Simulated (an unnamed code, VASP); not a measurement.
## TaN: VASP beside the unnamed code

INCAR

```
SYSTEM = TaN
  PREC = Accurate
  ENCUT = 520
  EDIFF = 1E-6
  ISMEAR = 0
  SIGMA = 0.15
  LREAL = .False.
  LASPH = .True.
  NELM = 100
  ALGO = Normal
  ISIF = 2
  LWAVE = .False.
  LCHARG = .False.
  GGA = PS
  NBANDS = 15
```

The input KPOINTS:

```
Automatic mesh
0
Gamma
  18 18 18
  0 0 0
```

Contents of POSCAR:

```
TaN
1.0
   -0.1093721820      2.1874436400      2.1583506396
    2.0780714580      0.0000000000      2.0489784576
    2.1874436400      2.1874436400     -0.1093721820
Ta N
1 1
Direct
    0.5000000000      0.5000000000      0.5000000000
    0.0000000000      0.0000000000      0.0000000000
```

Input for the unnamed code:

```yaml
crystal:
  lattice:
    - [-0.109372182, 2.18744364, 2.1583506396]
    - [2.078071458, 0.0, 2.0489784576]
    - [2.18744364, 2.18744364, -0.109372182]
  atoms:
    - { symbol: Ta, position: [0.5, 0.5, 0.5] }
    - { symbol: "N", position: [0.0, 0.0, 0.0] }
basis:
  ecutwfc: 520.0
kpoints:
  mp_grid: { grid: [18, 18, 18] }
hamiltonian:
  xc: pbesol
  pseudopotentials: { kind: paw, paw: { folder: soft_1 } }
scf:
  occupations: { method: gaussian, width: 0.15 }
output:
  forces: true
  stress: true
  eigenvalues: true
```

Change from the starting cell: engineering shear strain xz -0.1000, normal strain along z -0.0133.

Alike in both runs: task single point; functional PBEsol; k mesh 18 × 18 × 18; occupations gaussian, width 0.15 eV; no spin polarisation.

|  | VASP | unnamed code |
| --- | --- | --- |
| version | VASP 6.6.1 | unnamed code |
| potentials or method | VASP PAW PBE potentials, release 64 (Ta_pv, N) | scalar-relativistic, plane waves, PAW |
| plane-wave cutoff (eV) | 520 | 520 |
| valence electrons in the cell | 16 | 18 |

```csv
,VASP,unnamed code,unnamed code less VASP
gap on the k mesh at the Fermi level (eV),none,none,-
pressure (GPa),7.7,6.4,-1.32
"traceless stress, the component that is largest in VASP (GPa)",7.58,7.49,-0.094
```

VASP's potentials were made for PBE, not for PBEsol, and the unnamed code warns of the same on its side. A gap of «none» marks a metal or a gap that the smearing closes. VASP's potentials hold 16 valence electrons a cell and the unnamed code's 18, so a difference there can come from the potentials and not from the codes.

Spin-orbit coupling is off throughout.

How long it took:

|  | VASP | unnamed code |
| --- | --- | --- |
| wall time | not given | 14 s |
| run on | 1 core | 1 thread |
| processor | AMD EPYC 9R45 (Zen 5) | AMD EPYC 9R45 (Zen 5) |
| launch command | `mpirun -np 1 vasp_std > vasp.out` | `dft run input.yaml --threads 1 --pin off --max-ram 2048MiB --backend cpu --events-out ev --progress --plain --runs-dir out` |

Each time is that of a single run on a host shared with other jobs, which can slow it. A time includes anything else that the run computed. The unnamed code was a development build.
